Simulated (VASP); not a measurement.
# ScF3 (Pm-3m) in VASP: a series of runs, part 2 of 2

VASP 6.6.1.

## Step 3: Single point, LDA

This run uses another cell than the first one, of 17.36 Å³/atom.

Contents of INCAR:

```
ALGO = Normal ; EDIFF = 1E-6
ENCUT = 600 ; GGA_COMPAT = False
ISIF = 2 ; ISMEAR = 0
LASPH = True ; LCHARG = False
LREAL = False ; LWAVE = False
NBANDS = 24 ; NELM = 120
PREC = Accurate ; SIGMA = 0.01
```

Contents of KPOINTS:

```
k-points
0
Gamma
  6 6 6
```

Contents of POSCAR:

```
ScF3
1.0
    4.1103530066      0.0000000000      0.0000000000
    0.0000000000      4.1103530066      0.0000000000
    0.0000000000      0.0000000000      4.1103530066
Sc F
1 3
Direct
    0.0000000000      0.0000000000      0.0000000000
    0.5000000000      0.0000000000      0.0000000000
    0.0000000000      0.5000000000      0.0000000000
    0.0000000000      0.0000000000      0.5000000000
```

Potentials or basis: VASP PAW LDA potentials, release 64 (Sc_sv, F).

Run with:

```sh
$ cat potpaw_LDA.64/Sc_sv/POTCAR potpaw_LDA.64/F/POTCAR > POTCAR
$ mpirun -np 1 vasp_std > vasp.out
```

Wall time 50 s (1 thread of Intel Xeon (Emerald Rapids), shared host); peak memory 0.18 GiB.

Results (log left out):

```yaml
Free_energy: -29.4284 eV
Pressure: -8.3 GPa
Band_gap_on_the_k_mesh: 5.82 eV (least direct gap 6.33 eV)
```

Levels at points of the mesh, in eV from the valence-band top:
| k point | band 12 | band 13 | band 14 | band 15 | band 16 | band 17 | band 18 | band 19 | band 20 | band 21 |
| --- | --- | --- | --- | --- | --- | --- | --- | --- | --- | --- |
| (0.00, 0.00, 0.00) | -0.52 | -0.52 | -0.51 | -0.51 | -0.51 | 5.82 | 5.82 | 5.82 | 7.30 | 7.30 |
| (0.50, 0.00, 0.00) | -1.05 | -1.05 | -0.63 | -0.51 | -0.51 | 5.85 | 6.61 | 6.61 | 7.32 | 8.43 |
| (0.50, 0.50, 0.00) | -1.03 | -1.03 | -0.86 | -0.86 | 0.00 | 6.64 | 6.64 | 7.21 | 7.90 | 9.87 |
| (0.50, 0.50, 0.50) | -2.07 | -2.07 | 0.00 | 0.00 | 0.00 | 7.25 | 7.25 | 7.25 | 9.88 | 9.88 |

Caveat: the cell stands under tension. A k mesh can miss the band edges.

## Step 4: Single point, LDA

This run uses another cell than the first one, of 15.75 Å³/atom.

Contents of INCAR:

```
SYSTEM = ScF3
ALGO = Normal ; EDIFF = 1E-6
ENCUT = 600 ; GGA_COMPAT = .False.
ISIF = 2 ; ISMEAR = 0
LASPH = .True. ; LCHARG = .False.
LREAL = .False. ; LWAVE = .False.
NBANDS = 24 ; NELM = 120
PREC = Accurate ; SIGMA = 0.01
```

Contents of KPOINTS:

```
k-points
0
Gamma
  6 6 6
  0 0 0
```

Contents of POSCAR:

```
ScF3
1.0
    3.9787303386      0.0000000000      0.0000000000
    0.0000000000      3.9787303386      0.0000000000
    0.0000000000      0.0000000000      3.9787303386
Sc F
1 3
Direct
    0.0000000000      0.0000000000      0.0000000000
    0.5000000000      0.0000000000      0.0000000000
    0.0000000000      0.5000000000      0.0000000000
    0.0000000000      0.0000000000      0.5000000000
```

Run with:

```sh
$ cat potpaw_LDA.64/Sc_sv/POTCAR potpaw_LDA.64/F/POTCAR > POTCAR
$ mpirun -np 1 vasp_std > vasp.out
```

Run time: 23 s. Hardware: 1 thread of Intel Xeon 8481C, shared host; peak memory 0.17 GiB.

The run converged. Its results:

| Item | Value |
| --- | --- |
| Free energy | -29.5932 eV |
| Pressure | 0.2 GPa |
| Band gap on the k mesh | 6.31 eV (least direct gap 6.85 eV) |

Levels at points of the mesh, in eV from the valence-band top:
```
           k point  band 12  band 13  band 14  band 15  band 16  band 17  band 18  band 19  band 20  band 21
(0.00, 0.00, 0.00)    -0.61    -0.61    -0.53    -0.53    -0.53     6.31     6.31     6.31     7.67     8.19
(0.50, 0.00, 0.00)    -1.23    -1.23    -0.74    -0.55    -0.55     6.36     7.29     7.29     8.22     9.43
(0.50, 0.50, 0.00)    -1.20    -1.20    -1.00    -1.00     0.00     7.33     7.33     8.00     8.91    11.10
(0.50, 0.50, 0.50)    -2.40    -2.40     0.00     0.00     0.00     8.06     8.06     8.06    11.10    11.10
```

A k mesh can miss the band edges.

## Step 5: Single point, LDA

This run uses another cell than the first one, of 14.94 Å³/atom.

Contents of INCAR:

```
PREC = Accurate
ENCUT = 600
EDIFF = 1E-6
ISMEAR = 0
SIGMA = 0.01
LREAL = F
LASPH = T
NELM = 120
ALGO = Normal
ISIF = 2
LWAVE = F
LCHARG = F
NBANDS = 24
GGA_COMPAT = F
```

Contents of KPOINTS:

```
regular mesh
0
Gamma
  6 6 6
```

Contents of POSCAR:

```
ScF3
1.0
    3.9095209481      0.0000000000      0.0000000000
    0.0000000000      3.9095209481      0.0000000000
    0.0000000000      0.0000000000      3.9095209481
Sc F
1 3
Direct
    0.0000000000      0.0000000000      0.0000000000
    0.5000000000      0.0000000000      0.0000000000
    0.0000000000      0.5000000000      0.0000000000
    0.0000000000      0.0000000000      0.5000000000
```

Potentials or basis: VASP PAW LDA potentials, release 64 (Sc_sv, F).

Run with:

```sh
$ cat potpaw_LDA.64/Sc_sv/POTCAR potpaw_LDA.64/F/POTCAR > POTCAR
$ mpirun -np 1 vasp_std > vasp.out
```

OUTCAR:

```text
PREC = Accurate
   ENCUT = 600
   EDIFF = 1E-6
   ISMEAR = 0
   LREAL = F
   LASPH = T
   NELM = 120
   ISIF = 2

 ion  position               nearest neighbor table
   1  0.000  0.000  0.000-   2 1.95   3 1.95   4 1.95   4 1.95   3 1.95   2 1.95
   2  0.500  0.000  0.000-   1 1.95   1 1.95
   3  0.000  0.500  0.000-   1 1.95   1 1.95
   4  0.000  0.000  0.500-   1 1.95   1 1.95

  LATTYP: Found a simple cubic cell.
 ALAT       =     3.9095209481

[... 728 lines left out ...]

  FORCE on cell =-STRESS in cart. coord.  units (eV):
  Direction    XX          YY          ZZ          XY          YZ          ZX
  --------------------------------------------------------------------------------------
  -------------------------------------------------------------------------------------
  Total        2.4399489      2.4399489      2.4399489      0.0000000     -0.0000000     -0.0000000
  in kB       65.4215282     65.4215282     65.4215282      0.0000000     -0.0000000     -0.0000000
  external PRESSURE =      65.4215282 kB  Pullay stress =       0.0000000 kB

 VOLUME and BASIS-vectors are now :
 -----------------------------------------------------------------------------
  energy-cutoff  :      600.00
  volume of cell :       59.75
      direct lattice vectors                 reciprocal lattice vectors
     3.909520948  0.000000000  0.000000000     0.255785814  0.000000000  0.000000000
     0.000000000  3.909520948  0.000000000     0.000000000  0.255785814  0.000000000
     0.000000000  0.000000000  3.909520948     0.000000000  0.000000000  0.255785814

 POSITION                                       TOTAL-FORCE (eV/Angst)
 -----------------------------------------------------------------------------------
      0.00000      0.00000      0.00000         0.000000      0.000000      0.000000
      1.95476      0.00000      0.00000         0.000000      0.000000      0.000000
      0.00000      1.95476      0.00000         0.000000      0.000000      0.000000
      0.00000      0.00000      1.95476         0.000000      0.000000      0.000000
 -----------------------------------------------------------------------------------
    total drift:                                0.000000      0.000000     -0.000000

  FREE ENERGIE OF THE ION-ELECTRON SYSTEM (eV)
  ---------------------------------------------------
  free  energy   TOTEN  =       -29.5195533515 eV

  energy  without entropy=      -29.5195533515  energy(sigma->0) =      -29.51955335
```

Run time: 25 s. Hardware: 1 thread of Intel Xeon 8481C, shared host; peak memory 0.16 GiB.

Results:

- Free energy: -29.5196 eV
- Pressure: 6.5 GPa
- Band gap on the k mesh: 6.57 eV (least direct gap 7.10 eV)

Levels at points of the mesh, in eV from the valence-band top:
| k point | band 13 | band 14 | band 15 | band 16 | band 17 | band 18 | band 19 | band 20 |
| --- | --- | --- | --- | --- | --- | --- | --- | --- |
| (0.00, 0.00, 0.00) | -0.66 | -0.53 | -0.53 | -0.53 | 6.57 | 6.57 | 6.57 | 7.79 |
| (0.50, 0.00, 0.00) | -1.33 | -0.81 | -0.56 | -0.56 | 6.63 | 7.65 | 7.65 | 8.73 |
| (0.50, 0.50, 0.00) | -1.18 | -1.08 | -1.08 | -0.01 | 7.70 | 7.70 | 8.44 | 9.48 |
| (0.50, 0.50, 0.50) | -2.60 | 0.00 | 0.00 | 0.00 | 8.51 | 8.51 | 8.51 | 11.63 |

Caveat: the cell stands under pressure.

## Step 6: Summary

| cell | gap on the mesh (eV) | pressure (GPa) |
| --- | --- | --- |
| a = 3.874 Å, 4 atoms | 6.71 | 10.5 |
| a = 4.110 Å, 4 atoms | 5.82 | -8.3 |
| a = 3.979 Å, 4 atoms | 6.31 | 0.2 |
| a = 3.910 Å, 4 atoms | 6.57 | 6.5 |

Alike in all rows: task single point; level LDA; potentials or basis VASP PAW LDA potentials, release 64 (Sc_sv, F); no spin polarisation; k mesh 6 × 6 × 6; cutoff (eV) 600; smearing gaussian 0.01 eV.

Caveats: the cell stands under pressure (at least some runs); the cell stands under tension (at least some runs).

Absolute energies hang on the potentials; compare differences alone.
